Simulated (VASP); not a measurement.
# NaScTe2 (P1) in VASP: single point with r2SCAN

Aim: the single point of NaScTe2 with r2SCAN.

Program: VASP 6.6.1. These are calculated values, not measurements. Logs are shortened: lines on timing, memory, paths and dates and some standing lists are left out, and cuts for length are marked.

### Step 1. The cell of the first run

The typed cell holds 4 atoms: a = 4.096 Å, b = 4.081 Å, c = 7.741 Å, α = 74.48°, β = 105.33°, γ = 119.86°.

### Step 2. Single point, r2SCAN

The input, POSCAR:

```
NaScTe2
1.0
    4.0957833700      0.0092978800     -0.0011923400
   -2.0398396700      3.5344487500      0.0088142000
   -2.0473297100      1.1919330200      7.3699173600
Na Sc Te
1 1 2
Direct
    0.0492740000      0.8858680000      0.9737310000
    0.5405010000      0.5516370000      0.4765860000
    0.2601410000      0.6851300000      0.7283620000
    0.6993350000      0.2751280000      0.2849740000
```

The input, INCAR.step1:

```
SYSTEM = NaScTe2
PREC     = Accurate       ! precision mode
ENCUT    = 520            ! plane-wave cutoff, eV
ISMEAR   = -1             ! smearing method
SIGMA    = 0.0216         ! smearing width, eV
LREAL    = .FALSE.        ! projectors in reciprocal space
LASPH    = .TRUE.         ! aspherical terms in the spheres
NELM     = 100            ! most SCF steps
NBANDS   = 23             ! bands
GGA      = PE             ! functional
ALGO     = Normal         ! electronic algorithm
EDIFF    = 1E-4           ! SCF threshold, eV
LWAVE    = .TRUE.         ! write WAVECAR
LCHARG   = .FALSE.        ! write CHGCAR
```

The input, INCAR.step2:

```
SYSTEM = NaScTe2
PREC     = Accurate       ! precision mode
ENCUT    = 520            ! plane-wave cutoff, eV
EDIFF    = 1E-7           ! SCF threshold, eV
ISMEAR   = -1             ! smearing method
SIGMA    = 0.0216         ! smearing width, eV
LREAL    = .FALSE.        ! projectors in reciprocal space
LASPH    = .TRUE.         ! aspherical terms in the spheres
NELM     = 100            ! most SCF steps
ALGO     = Normal         ! electronic algorithm
ISIF     = 2              ! what is computed and relaxed
LWAVE    = .FALSE.        ! write WAVECAR
LCHARG   = .FALSE.        ! write CHGCAR
METAGGA  = R2SCAN         ! meta-GGA
LMIXTAU  = .TRUE.       
NBANDS   = 23             ! bands
ISTART   = 1
```

The input, KPOINTS:

```
Automatic mesh
0
Gamma
  5 5 3
  0.5 0.5 0
```

Potentials or basis: VASP PAW PBE potentials, release 64 (Na_pv, Sc_sv, Te).

Command:

```
> cat potpaw_PBE.64/Na_pv/POTCAR potpaw_PBE.64/Sc_sv/POTCAR potpaw_PBE.64/Te/POTCAR > POTCAR
> cp INCAR.step1 INCAR
> mpirun -np 1 vasp_std > vasp.out
> cp INCAR.step2 INCAR
> mpirun -np 1 vasp_std > vasp.out
```

OUTCAR:

```text
SYSTEM = NaScTe2
   PREC = Accurate
   ENCUT = 520
   EDIFF = 1E-7
   ISMEAR = -1
   LREAL = .FALSE.
   LASPH = .TRUE.
   NELM = 100
   ISIF = 2
   METAGGA = R2SCAN
   ISTART = 1

 ion  position               nearest neighbor table
   1  0.049  0.886  0.974-   3 2.73   4 3.02   3 3.11   3 3.12   4 3.14
   2  0.541  0.552  0.477-   4 2.46   4 2.76   3 2.79   3 2.95   4 3.11   3 3.33
   3  0.260  0.685  0.728-   1 2.73   2 2.79   2 2.95   1 3.11   1 3.12   2 3.33
   4  0.699  0.275  0.285-   2 2.46   2 2.76   1 3.02   2 3.11   1 3.14

  LATTYP: Found a triclinic cell.
 ALAT       =     4.0969626271
 B/A-ratio  =     0.9997147814
 C/A-ratio  =     1.8855060806
 COS(alpha) =     0.0019354025
 COS(beta)  =     0.2610107477
 COS(gamma) =     0.5037831582

  Lattice vectors:

 A1 = (   2.0559437000,   3.5437466300,   0.0076218600)
 A2 = (   4.0957833700,   0.0092978800,  -0.0011923400)
 A3 = (   0.0074900400,   2.3425157300,  -7.3611031600)

Analysis of symmetry for initial positions (statically):
=====================================================================
 Subroutine PRICEL returns:
 Original cell was already a primitive cell.

 Routine SETGRP: Setting up the symmetry group for a
 triclinic supercell.

 Subroutine GETGRP returns: Found  1 space group operations
 (whereof  1 operations were pure point group operations)
 out of a pool of  2 trial point group operations.

The static configuration has the point symmetry C_1 .

Analysis of symmetry for dynamics (positions and initial velocities):
=====================================================================
 Subroutine PRICEL returns:
 Original cell was already a primitive cell.

 Routine SETGRP: Setting up the symmetry group for a
 triclinic supercell.

 Subroutine GETGRP returns: Found  1 space group operations
 (whereof  1 operations were pure point group operations)
 out of a pool of  2 trial point group operations.

The dynamic configuration has the point symmetry C_1 .

 Subroutine INISYM returns: Found  1 space group operations
 (whereof  1 operations are pure point group operations),
 and found     1 'primitive' translations

----------------------------------------------------------------------------------------

                                     Primitive cell

  volume of cell :     106.7803

  direct lattice vectors                    reciprocal lattice vectors
     4.095783370  0.009297880 -0.001192340     0.243847415  0.140619669  0.044997361
    -2.039839670  3.534448750  0.008814200    -0.000655044  0.282665964 -0.045897392
    -2.047329710  1.191933020  7.369917360     0.000040234 -0.000315310  0.135748904

  length of vectors
     4.095794097  4.080851815  7.741314175     0.285061775  0.286368726  0.135749276

  position of ions in fractional coordinates (direct lattice)
     0.049274000  0.885868000  0.973731000
     0.540501000  0.551637000  0.476586000
     0.260141000  0.685130000  0.728362000
     0.699335000  0.275128000  0.284974000

  ion indices of the primitive-cell ions
   primitive index   ion index
                 1           1
                 2           2
                 3           3
                 4           4

----------------------------------------------------------------------------------------

 KPOINTS: Automatic mesh

Automatic generation of k-mesh.
 Grid dimensions read from file:
 generate k-points for:    5    5    3

 Generating k-lattice:

  Cartesian coordinates                     Fractional coordinates (reciprocal lattice)
     0.048769483  0.028123934  0.008999472     0.200000000  0.000000000  0.000000000
    -0.000131009  0.056533193 -0.009179478    -0.000000000  0.200000000 -0.000000000
     0.000013411 -0.000105103  0.045249635     0.000000000  0.000000000  0.333333333

  Length of vectors
     0.057012355  0.057273745  0.045249759

  Shift w.r.t. Gamma in fractional coordinates (k-lattice)
     0.500000000  0.500000000  0.000000000

 Subroutine IBZKPT returns following result:
 ===========================================

 Found     38 irreducible k-points:

 Following reciprocal coordinates:
            Coordinates               Weight
  0.100000  0.100000  0.000000      2.000000
  0.300000  0.100000  0.000000      2.000000
  0.500000  0.100000  0.000000      2.000000
 -0.300000  0.100000  0.000000      2.000000
 -0.100000  0.100000 -0.000000      2.000000
  0.100000  0.300000 -0.000000      2.000000
[... 16 lines left out ...]
 -0.100000  0.300000  0.333333      2.000000
  0.100000  0.500000  0.333333      2.000000
 [... further k-points ...]
   k-points           NKPTS =     38   k-points in BZ     NKDIM =     38   number of bands    NBANDS=     23
   number of dos      NEDOS =    301   number of ions     NIONS =      4
   total plane-waves  NPLWV =  54000
   dimension x,y,z NGX =    30 NGY =   30 NGZ =   60
   dimension x,y,z NGXF=    60 NGYF=   60 NGZF=  120
   ions per type =               1   1   2
   NGX,Y,Z   is equivalent  to a cutoff of  12.18, 12.22, 12.89 a.u.
   NGXF,Y,Z  is equivalent  to a cutoff of  24.35, 24.44, 25.77 a.u.
 SYSTEM =  NaScTe2
   PREC   = accura    normal or accurate (medium, high low for compatibility)
   ISTART =      1    job   : 0-new  1-cont  2-samecut
   ICHARG =      0    charge: 1-file 2-atom 10-const
   ISPIN  =      1    spin polarized calculation?
   LNONCOLLINEAR =      F non collinear calculations
   LSORBIT =      F    spin-orbit coupling
   LASPH  =      T    aspherical Exc in radial PAW
   ENCUT  =  520.0 eV  38.22 Ry    6.18 a.u.   7.62  7.59 14.39*2*pi/ulx,y,z
   NELM   =    100;   NELMIN=  2; NELMDL=  0     # of ELM steps
   EDIFF  = 0.1E-06   stopping-criterion for ELM
   LREAL  =      F    real-space projection
   EDIFFG = 0.1E-05   stopping-criterion for IOM
   NSW    =      0    number of steps for IOM
   IBRION =     -1    ionic relax: 0-MD 1-quasi-New 2-CG
   NFREE  =      0    steps in history (QN), initial steepest desc. (CG)
   ISIF   =      2    stress and relaxation
   ISYM   =      2    0-nonsym 1-usesym 2-fastsym
   POTIM  = 0.5000    time-step for ionic-motion
   TEBEG  =    0.0;   TEEND  =   0.0 temperature during run
   PSTRESS=    0.0 pullay stress
   NELECT =      30.0000    total number of electrons
   NUPDOWN=      -1.0000    fix difference up-down
   EMIN   =  10.00;   EMAX   =-10.00  energy-range for DOS
   EFERMI =   0.00;   METHOD = LEGACY
   ISMEAR =    -1;   SIGMA  =   0.02  broadening in eV -4-tet -1-fermi 0-gaus
   EFERMI_NEDOS =   21; number of points for ismear=-14 and -15
   IALGO  =     38    algorithm
   IMIX   =      4    mixing-type and parameters
     AMIX     =   0.40;   BMIX     =  1.00
     AMIX_MAG =   1.60;   BMIX_MAG =  1.00
  volume/ion in A,a.u.               =      26.70       180.15
  Fermi-wavevector in a.u.,A,eV,Ry     =   1.072223  2.026207 15.642090  1.149661
  Thomas-Fermi vector in A             =   2.207986
   LORBIT       =      0    0 simple, 1 ext, 2 COOP (PROOUT), +10 PAW based schemes
   METAGGA = R2SCAN    functional components
   LHFCALC =     F    Hartree Fock is set to
   AEXX    =    0.0000 exact exchange contribution
   IVDW    =     0    specifies the selected vdW correction
   LEPSILON=     F    determine dielectric tensor
   LRPA    =     F    only Hartree local field effects (RPA)
 non-spin polarized calculation
  energy-cutoff  :      520.00
  volume of cell :      106.78
 maximum number of plane-waves:      2892
   NGX = 15   NGY = 15   NGZ = 29

 number of electron      29.9999996 magnetization

 Free energy of the ion-electron system (eV)
  ---------------------------------------------------
  ext. energy  EPLUGINS =         0.00000000
  ---------------------------------------------------
  free energy    TOTEN  =       -70.13585087 eV

  energy without entropy =      -70.13585087  energy(sigma->0) =      -70.13585087

 E-fermi :   5.2120     XC(G=0):  -9.6026

 val. band max:        4.7990151430   @ k =  -0.1000   0.1000  -0.0000
 cond. band min:       5.5973185663   @ k =   0.5000   0.5000  -0.0000
 fundamental gap:      0.7983034233
 Fermi energy:         5.2120060391

 k-point     1 :       0.1000    0.1000    0.0000
  band No.  band energies     occupation
      1     -47.1481      2.00000
      2     -24.8749      2.00000
      3     -24.8453      2.00000
      4     -24.8143      2.00000
      5     -20.1500      2.00000
      6     -20.1267      2.00000
[... 15 lines left out ...]
     22      11.0356      0.00000
     23      11.3369      0.00000

 k-point     2 :       0.3000    0.1000    0.0000
  band No.  band energies     occupation
      1     -47.1468      2.00000
      2     -24.8821      2.00000
      3     -24.8606      2.00000
      4     -24.8134      2.00000
      5     -20.1510      2.00000
      6     -20.1326      2.00000
[... 15 lines left out ...]
     22      10.6009      0.00000
     23      11.0246      0.00000

 k-point     3 :       0.5000    0.1000    0.0000
  band No.  band energies     occupation
      1     -47.1463      2.00000
      2     -24.8898      2.00000
      3     -24.8611      2.00000
      4     -24.8128      2.00000
      5     -20.1525      2.00000
      6     -20.1332      2.00000
[... 15 lines left out ...]
     22      10.4437      0.00000
     23      10.7667      0.00000
[... 495 lines left out ...]
 k-point    23 :      -0.1000    0.3000    0.3333
  band No.  band energies     occupation
      1     -47.1470      2.00000
      2     -24.8958      2.00000
      3     -24.8432      2.00000
      4     -24.8129      2.00000
      5     -20.1518      2.00000
      6     -20.1276      2.00000
[... 15 lines left out ...]
     22      10.5994      0.00000
     23      10.8674      0.00000

 k-point    24 :       0.1000    0.5000    0.3333
  band No.  band energies     occupation
      1     -47.1458      2.00000
      2     -24.9110      2.00000
      3     -24.8500      2.00000
      4     -24.8107      2.00000
      5     -20.1530      2.00000
      6     -20.1321      2.00000
[... 15 lines left out ...]
     22       9.9457      0.00000
     23      11.0032      0.00000

 [... further k-points ...]

------------------------ aborting loop because EDIFF is reached ----------------------------------------

  FORCE on cell =-STRESS in cart. coord.  units (eV):
  Direction    XX          YY          ZZ          XY          YZ          ZX
  --------------------------------------------------------------------------------------
  -------------------------------------------------------------------------------------
  Total        6.3628157      5.6790048      6.3218229     -3.4968902      3.2414234     -6.0790987
  in kB       95.4704503     85.2102543     94.8553765    -52.4688586     48.6357239    -91.2134370
  external PRESSURE =      91.8453604 kB  Pullay stress =       0.0000000 kB

 VOLUME and BASIS-vectors are now :
 -----------------------------------------------------------------------------
  energy-cutoff  :      520.00
  volume of cell :      106.78
      direct lattice vectors                 reciprocal lattice vectors
     4.095783370  0.009297880 -0.001192340     0.243847415  0.140619669  0.044997361
    -2.039839670  3.534448750  0.008814200    -0.000655044  0.282665964 -0.045897392
    -2.047329710  1.191933020  7.369917360     0.000040234 -0.000315310  0.135748904

 POSITION                                       TOTAL-FORCE (eV/Angst)
 -----------------------------------------------------------------------------------
     -3.59876      4.29214      7.18407        -0.561638      0.423003      0.407377
      0.11280      2.52282      3.51662        -2.065021      0.785801      2.928455
     -1.82327      3.29213      5.37370        -0.153705      0.240272     -0.560090
      1.71967      1.31860      2.10183         2.780364     -1.449076     -2.775743
 -----------------------------------------------------------------------------------
    total drift:                                0.000633      0.002472      0.020082

  FREE ENERGIE OF THE ION-ELECTRON SYSTEM (eV)
  ---------------------------------------------------
  free  energy   TOTEN  =       -70.1358508675 eV

  energy  without entropy=      -70.1358508671  energy(sigma->0) =      -70.13585087
```

Run time: 8.9 min. Hardware: 1 thread of Intel Xeon Platinum 8375C at 2.90GHz (Ice Lake), shared host; peak memory 0.29 GiB.

What came out:

| Quantity | Value |
| --- | --- |
| Free energy | -70.1359 eV |
| Pressure | 9.2 GPa |
| Largest force | 4.187 eV/Å |
| Band gap on the k mesh | 0.80 eV (least direct gap 1.34 eV) |

Forces in eV/Å, atoms in the order of the input:
```
Na  -0.562  0.423  0.407
Sc  -2.065  0.786  2.928
Te  -0.154  0.240 -0.560
Te   2.780 -1.449 -2.776
```

Levels at points of the mesh, in eV from the valence-band top:
| k point | band 13 | band 14 | band 15 | band 16 | band 17 | band 18 |
| --- | --- | --- | --- | --- | --- | --- |
| (0.50, 0.50, 0.00) | -2.24 | -1.91 | -1.19 | 0.80 | 2.10 | 2.35 |

Caveat: the cell stands under pressure; the PAW data sets were made with another functional, which shifts forces and pressure a little; spin-orbit coupling is left out, which moves the levels of the heavy elements; a shifted mesh leaves out Γ, where band edges can lie.
